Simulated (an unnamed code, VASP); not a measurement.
## One calculation of TePtS, two programs

```
Pt S Te
1.0
     3.77339    0.00000    0.00000
    -1.88669    3.26785    0.00000
     0.00000    0.00000   30.10577
Pt S Te
1 1 1
Direct
  0.00000 0.00000 0.30152
  0.33333 0.66667 0.34150
  0.66667 0.33333 0.25382
```

Alike in both runs: task single point; functional PBE; k mesh 6 × 6 × 1; no spin polarisation.

```csv
,VASP,unnamed code
version,VASP 6.6.1,unnamed code
potentials or method,"VASP PAW PBE potentials, release 64 (Pt, S, Te)","plane waves, PAW"
plane-wave cutoff (eV),520,420
occupations,"gaussian, width 0.01 eV",fixed
valence electrons in the cell,22,40
```

```csv
,VASP,unnamed code,unnamed code less VASP
gap on the k mesh at the Fermi level (eV),0.96,0.96,-0.005
```

VASP's potentials hold 22 valence electrons a cell and the unnamed code's 40, so a difference there can come from the potentials and not from the codes.

Neither program's run includes spin-orbit coupling.

Time and hardware:

|  | VASP | unnamed code |
| --- | --- | --- |
| wall time | not given | 33 s |
| run on | 1 core | 2 threads |
| processor | Intel Xeon 8259CL | AMD EPYC 7R13 (Zen 3) |
| launch command | `mpirun -np 1 vasp_std > vasp.out` | `dft run input.yaml --threads 2 --pin off --max-ram 29491MiB --backend cpu --events-out ev --progress --plain --runs-dir out` |

Each run was timed once on a host shared with other jobs, which can slow it. A run may also have computed things that aren't shown. The unnamed code was a development build. These times show the scale of the cost.
